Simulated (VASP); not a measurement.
# Ce: single point with LDA

Ce:

```xyz
1
Lattice="0.0000 2.2612 2.2612 2.2612 0.0000 2.2612 2.2612 2.2612 0.0000" Properties=species:S:1:pos:R:3 pbc="T T T"
Ce    0.0000    0.0000    0.0000
```

```
Program                : VASP 6.6.1
Task                   : single point
Functional             : LDA
Potentials or basis    : VASP PAW LDA potentials, release 64 (Ce)
Cutoff                 : 500 eV
k mesh                 : 12 × 12 × 12
Occupations            : methfessel-paxton, width 0.6 eV
Spin                   : collinear spin, ferromagnetic start
Starting moments       : [1.0] μB
Dipole correction      : no
Further INCAR settings : ALGO = Normal; EDIFF = 1e-06; NBANDS = 16
```

The pressure is -2.0 GPa, the band gap on the k mesh is zero (filled and empty bands overlap) and the net moment is 0.00 μB per cell. The valence electrons inside the program's atomic spheres are Ce 10.15.

Levels at points of the mesh, in eV from the Fermi level:
Spin up:
```csv
k point,band 4,band 5,band 6,band 7,band 8,band 9
"(0.00, 0.00, 0.00)",-15.28,-2.38,-0.37,0.39,0.39,0.39
"(0.50, 0.00, 0.00)",-15.80,-2.24,-0.28,0.47,0.47,0.91
"(0.50, 0.50, 0.00)",-16.75,-3.42,-2.76,0.52,0.70,0.70
```
Spin down:
| k point | band 2 | band 3 | band 4 | band 5 | band 6 | band 7 | band 8 | band 9 | band 10 | band 11 |
| --- | --- | --- | --- | --- | --- | --- | --- | --- | --- | --- |
| (0.00, 0.00, 0.00) | -15.28 | -15.28 | -15.28 | -2.38 | -0.37 | 0.39 | 0.39 | 0.39 | 1.32 | 1.32 |
| (0.50, 0.00, 0.00) | -19.30 | -15.80 | -15.80 | -2.24 | -0.28 | 0.47 | 0.47 | 0.91 | 1.14 | 1.14 |
| (0.50, 0.50, 0.00) | -18.99 | -16.75 | -16.75 | -3.42 | -2.76 | 0.52 | 0.70 | 0.70 | 0.83 | 1.01 |

It took 38 s on 1 thread of Intel(R) Xeon(R) Processor (Emerald Rapids), with other jobs on the host, peak memory 0.18 GiB.

Caveat: the magnetic or orbital state may not be the lowest; so wide a smearing shifts energies and pressures; the moments typed at the start vanished in this run; spin-orbit coupling is left out, which moves the levels of the heavy elements; semilocal functionals describe open f shells poorly, which spoils levels, moments and volumes. The state reached can hang on the start; a lower one may exist.
